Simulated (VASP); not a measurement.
Input of a VASP 6.6.1 run:

File INCAR:

```
SYSTEM = Si3Ge
ALGO = Normal
EDIFF = 1E-6
ENCUT = 500
GGA = PE
GGA_COMPAT = .False.
ISIF = 2
ISMEAR = 0
LASPH = .True.
LCHARG = .False.
LREAL = .False.
LWAVE = .False.
NBANDS = 36
NELM = 120
PREC = Accurate
SIGMA = 0.02
```

Contents of KPOINTS:

```
k-points
0
Gamma
  8 8 4
  0 0 0
```

Contents of POSCAR:

```
Si3Ge
1.0
    0.0000000000     -2.7679225892     -2.7679225892
    2.7671821610      5.5333368223     -2.7654142330
    5.5309283576     -2.7651050303      2.7651050303
Ge Si
2 6
Direct
    0.7492837237      0.4985674475      0.2548775738
    0.8132162763      0.6264325525      0.9326224262
    0.4997165327     -0.0005669347      0.5015065008
    0.2482579210      0.4965158420      0.7445817892
    0.0027143323      0.0054286645     -0.0005365711
    0.5597856677      0.1195713355      0.1880365711
    0.3142420790      0.6284841580      0.4429182108
    0.0627834673      0.1255669347      0.6859934992
```

Potentials or basis: VASP PAW PBE potentials, release 64 (Ge_d, Si).

Run with:

```sh
$ cat potpaw_PBE.64/Ge_d/POTCAR potpaw_PBE.64/Si/POTCAR > POTCAR
$ mpirun -np 1 vasp_std > vasp.out
```

Task: What does it give for the pressure?

Result: -0.1 GPa.

Task: Estimate the band gap on the k mesh.

Result: 0.59 eV (least direct gap 0.91 eV).

Forces on the atoms (eV/Å):
```
Ge   0.002 -0.001  0.001
Ge  -0.002  0.001 -0.001
Si  -0.001  0.000  0.000
Si   0.003  0.000  0.000
Si  -0.002 -0.001  0.001
Si   0.002  0.001 -0.001
Si  -0.003  0.000  0.000
Si   0.001  0.000  0.000
```

A k mesh can miss the band edges.

The PBE single point behind this (8 atoms in its input) took 12 min (wall time) on one MPI rank of virtual AMD Turin. The host was shared, so the time is rough.
